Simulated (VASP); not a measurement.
# ZnSe (F-43m) in VASP: vibrations by perturbation theory with LDA

Aim: the vibrations by perturbation theory of ZnSe with LDA.

Everything below comes from runs of VASP 6.6.1. Logs are shortened: lines on timing, memory, paths and dates and some standing lists are left out, and cuts for length are marked.

**1. The cell of the first run**

It takes space group F-43m (No. 216, cubic). Conventional cell: a = 5.567 Å, b = 5.567 Å, c = 5.567 Å, α = 90.00°, β = 90.00°, γ = 90.00°. Within 3.2 Å of Zn (site symmetry -43m) lie 4 Se at 2.41 Å. Within 3.2 Å of Se (site symmetry -43m) lie 4 Zn at 2.41 Å.

**2. Vibrations by perturbation theory, LDA**

INCAR reads:

```
SYSTEM = ZnSe
PREC = Accurate
ENCUT = 500
EDIFF = 1E-8
ISMEAR = 0
SIGMA = 0.01
LREAL = .FALSE.
LASPH = .TRUE.
NELM = 120
ALGO = Normal
ISIF = 2
LWAVE = .FALSE.
LCHARG = .FALSE.
IBRION = 8
NSW = 1
LEPSILON = .TRUE.
GGA_COMPAT = .FALSE.
```

KPOINTS reads:

```
regular mesh
0
G
  8 8 8
  0 0 0
```

POSCAR reads:

```
ZnSe
1.0
    0.0000000000      2.7836741083      2.7836741083
    2.7836741083      0.0000000000      2.7836741083
    2.7836741083      2.7836741083      0.0000000000
Zn Se
1 1
Direct
    0.0000000000      0.0000000000      0.0000000000
    0.2500000000      0.2500000000      0.2500000000
```

Potentials or basis: VASP PAW LDA potentials, release 64 (Zn, Se).

Started as:

```sh
> cat potpaw_LDA.64/Zn/POTCAR potpaw_LDA.64/Se/POTCAR > POTCAR
> mpirun -np 1 vasp_std > vasp.out
```

OUTCAR:

```text
SYSTEM = ZnSe
   PREC = Accurate
   ENCUT = 500
   EDIFF = 1E-8
   ISMEAR = 0
   LREAL = .FALSE.
   LASPH = .TRUE.
   NELM = 120
   ISIF = 2
   IBRION = 8
   NSW = 1
   LEPSILON = .TRUE.

 ion  position               nearest neighbor table
   1  0.000  0.000  0.000-   2 2.41   2 2.41   2 2.41   2 2.41
   2  0.250  0.250  0.250-   1 2.41   1 2.41   1 2.41   1 2.41

  LATTYP: Found a face centered cubic cell.
 ALAT       =     5.5673482166

  Lattice vectors:

 A1 = (   0.0000000000,   2.7836741083,   2.7836741083)
 A2 = (   2.7836741083,   0.0000000000,   2.7836741083)
 A3 = (   2.7836741083,   2.7836741083,   0.0000000000)

Analysis of symmetry for initial positions (statically):
=====================================================================
 Subroutine PRICEL returns:
 Original cell was already a primitive cell.

 Routine SETGRP: Setting up the symmetry group for a
 face centered cubic supercell.

 Subroutine GETGRP returns: Found 24 space group operations
 (whereof 24 operations were pure point group operations)
 out of a pool of 48 trial point group operations.

The static configuration has the point symmetry T_d .

Analysis of symmetry for dynamics (positions and initial velocities):
=====================================================================
 Subroutine PRICEL returns:
 Original cell was already a primitive cell.

 Routine SETGRP: Setting up the symmetry group for a
 face centered cubic supercell.

 Subroutine GETGRP returns: Found 24 space group operations
 (whereof 24 operations were pure point group operations)
 out of a pool of 48 trial point group operations.

The dynamic configuration has the point symmetry T_d .

 Subroutine INISYM returns: Found 24 space group operations
 (whereof 24 operations are pure point group operations),
 and found     1 'primitive' translations

----------------------------------------------------------------------------------------

                                     Primitive cell

  volume of cell :      43.1405

  direct lattice vectors                    reciprocal lattice vectors
     0.000000000  2.783674108  2.783674108    -0.179618727  0.179618727  0.179618727
     2.783674108  0.000000000  2.783674108     0.179618727 -0.179618727  0.179618727
     2.783674108  2.783674108  0.000000000     0.179618727  0.179618727 -0.179618727

  length of vectors
     3.936709677  3.936709677  3.936709677     0.311108761  0.311108761  0.311108761

  position of ions in fractional coordinates (direct lattice)
     0.000000000  0.000000000  0.000000000
     0.250000000  0.250000000  0.250000000

  ion indices of the primitive-cell ions
   primitive index   ion index
                 1           1
                 2           2

----------------------------------------------------------------------------------------

 KPOINTS: regular mesh

Automatic generation of k-mesh.
 Grid dimensions read from file:
 generate k-points for:    8    8    8

 Generating k-lattice:

  Cartesian coordinates                     Fractional coordinates (reciprocal lattice)
[... 532 lines left out ...]

 Free energy of the ion-electron system (eV)
  ---------------------------------------------------
  ---------------------------------------------------
  free energy    TOTEN  =        -0.88846762 eV

  energy without entropy =       -0.88846762

------------------------ aborting loop because EDIFF is reached ----------------------------------------

--------------------------------------- Ionic step        2  -------------------------------------------

------------------------ aborting loop because EDIFF is reached ----------------------------------------

--------------------------------------- Ionic step        3  -------------------------------------------

------------------------ aborting loop because EDIFF is reached ----------------------------------------

 PIEZOELECTRIC TENSOR FIELD DIRECTION 3  (e Angst)
 -----------------------------------------------------------------------------
    -0.00023 -1.86881  0.00000           (  0.00000  0.03355  0.00000)
    -1.86881 -0.00023  0.00000           (  0.03355  0.00000  0.00000)
     0.00000  0.00000 -0.00119           (  0.00000  0.00000 -0.00000)

 PIEZOELECTRIC TENSOR FIELD DIRECTION 3  (C/m^2)
 -----------------------------------------------------------------------------
    -0.00008 -0.69405  0.00000
    -0.69405 -0.00008  0.00000
     0.00000  0.00000 -0.00044

--------------------------------------- Ionic step        4  -------------------------------------------

------------------------ aborting loop because EDIFF is reached ----------------------------------------

[... ionic steps 5 to 6 ...]

--------------------------------------- Ionic step        7  -------------------------------------------

 Free energy of the ion-electron system (eV)
  ---------------------------------------------------
  ---------------------------------------------------
  free energy    TOTEN  =        -0.08237773 eV

  energy without entropy =       -0.08237773

------------------------ aborting loop because EDIFF is reached ----------------------------------------

 INTERNAL STRAIN TENSOR  FOR ION    2  DIRECTION 1   (eV/Angst):
 -----------------------------------------------------------------------------
     0.00806  0.00000  0.00000
     0.00000  0.00202 -6.29475
     0.00000 -6.29475  0.00202

 MACROSCOPIC STATIC DIELECTRIC TENSOR (including local field effects in DFT)
 ------------------------------------------------------
           8.070989     0.000000    -0.000000
           0.000000     8.070989     0.000000
           0.000000    -0.000000     8.070989
 ------------------------------------------------------

 PIEZOELECTRIC TENSOR (including local field effects)  for field in x, y, z        (e  Angst)
          XX          YY          ZZ          XY          YZ          ZX
  --------------------------------------------------------------------------------
  x    -0.00000     0.00000     0.00000     0.00000    -1.88550     0.00000
  y    -0.00000     0.00000    -0.00000     0.00000    -0.00000    -1.88550
  z     0.00000     0.00000    -0.00000    -1.88550     0.00000     0.00000

 PIEZOELECTRIC TENSOR (including local field effects)  for field in x, y, z        (C/m^2)
          XX          YY          ZZ          XY          YZ          ZX
  --------------------------------------------------------------------------------
  x    -0.00000     0.00000     0.00000     0.00000    -0.70025     0.00000
  y    -0.00000     0.00000    -0.00000     0.00000    -0.00000    -0.70025
  z     0.00000     0.00000    -0.00000    -0.70025     0.00000     0.00000

 BORN EFFECTIVE CHARGES (including local field effects) (in |e|, cummulative output)
 ---------------------------------------------------------------------------------
 ion    1
    1     2.00459     0.00000     0.00000
    2    -0.00000     2.00459     0.00000
    3     0.00000    -0.00000     2.00459
 ion    2
    1    -2.00459    -0.00000    -0.00000
    2     0.00000    -2.00459    -0.00000
    3    -0.00000     0.00000    -2.00459

 INTERNAL STRAIN TENSOR FOR ION    2 for displacements in x,y,z  (eV/Angst):
          X           Y           Z          XY          YZ          ZX
  --------------------------------------------------------------------------------
  x     0.00000     0.00000     0.00000     0.00000    -6.29475     0.00000
  y    -0.00000    -0.00000    -0.00000     0.00000     0.00000    -6.29475
  z     0.00000     0.00000     0.00000    -6.29475     0.00000     0.00000

 SECOND DERIVATIVES (NOT SYMMETRIZED)
 ------------------------------------
               1X          1Y          1Z          2X          2Y          2Z
  1X    -6.299556    0.000000    0.000000    6.299556    0.000000    0.000000
  1Y     0.000000   -6.299556    0.000000    0.000000    6.299556    0.000000
  1Z     0.000000    0.000000   -6.299556    0.000000    0.000000    6.299556
  2X     6.379206    0.000000    0.000000   -6.379206    0.000000    0.000000
  2Y     0.000000    6.379206    0.000000    0.000000   -6.379206    0.000000
  2Z     0.000000    0.000000    6.379206    0.000000    0.000000   -6.379206

 Eigenvectors and eigenvalues of the dynamical matrix
 ----------------------------------------------------

   1 f  =    6.579564 THz    41.340622 2PiTHz  219.470644 cm-1    27.210880 meV
             X         Y         Z           dx          dy          dz
      0.000000  0.000000  0.000000     0.737487   -0.000000    0.000000
      1.391837  1.391837  1.391837    -0.675361    0.000000    0.000000
[... 21 lines left out ...]
   6 f/i=    0.020587 THz     0.129355 2PiTHz    0.686723 cm-1     0.085143 meV
             X         Y         Z           dx          dy          dz
      0.000000  0.000000  0.000000    -0.309027    0.548561    0.244325
      1.391837  1.391837  1.391837    -0.337455    0.599024    0.266800

--------------------------------------------------------------------------------------------------------

 MACROSCOPIC STATIC DIELECTRIC TENSOR IONIC CONTRIBUTION
 ------------------------------------------------------
           2.658749     0.000000    -0.000000
           0.000000     2.658749     0.000000
          -0.000000     0.000000     2.658749
 ------------------------------------------------------

 ELASTIC MODULI CONTR FROM IONIC RELAXATION (kBar)
 Direction    XX          YY          ZZ          XY          YZ          ZX
 --------------------------------------------------------------------------------
 XX          -0.0000     -0.0000     -0.0000      0.0000      0.0000     -0.0000
 YY          -0.0000     -0.0000     -0.0000      0.0000      0.0000     -0.0000
 ZZ          -0.0000     -0.0000     -0.0000      0.0000      0.0000     -0.0000
 XY           0.0000      0.0000      0.0000   -232.2225      0.0000     -0.0000
 YZ           0.0000      0.0000      0.0000      0.0000   -232.2225     -0.0000
 ZX          -0.0000     -0.0000     -0.0000     -0.0000     -0.0000   -232.2225
 --------------------------------------------------------------------------------

 PIEZOELECTRIC TENSOR IONIC CONTR  for field in x, y, z        (C/m^2)
          XX          YY          ZZ          XY          YZ          ZX
  --------------------------------------------------------------------------------
  x    -0.00000    -0.00000    -0.00000    -0.00000     0.73937     0.00000
  y     0.00000     0.00000     0.00000     0.00000     0.00000     0.73937
  z    -0.00000    -0.00000    -0.00000     0.73937    -0.00000     0.00000
```

Run time: 7.9 min. Hardware: 1 thread of Intel Xeon (Emerald Rapids), shared host; peak memory 0.27 GiB.

What came out:

```yaml
Electronic_dielectric_tensor_diagonal: 8.07
Born_charges_mean_of_the_diagonal: Zn +2.00; Se -2.00 e
Highest_phonon_frequency_at_Γ_LO-TO_splitting_left_out: 219 cm⁻¹
```

Phonon frequencies in cm⁻¹ (negative: imaginary):
| q point | frequencies |
| --- | --- |
| (0.000, 0.000, 0.000) | -1 -1 -1 219 219 219 |

Electronic dielectric tensor:
```
8.07 0.00 0.00
0.00 8.07 0.00
0.00 0.00 8.07
```

Born effective charge tensors (e):
atom 1, Zn
```
2.00 0.00 0.00
0.00 2.00 0.00
0.00 0.00 2.00
```
atom 2, Se
```
-2.00  0.00  0.00
 0.00 -2.00  0.00
 0.00  0.00 -2.00
```
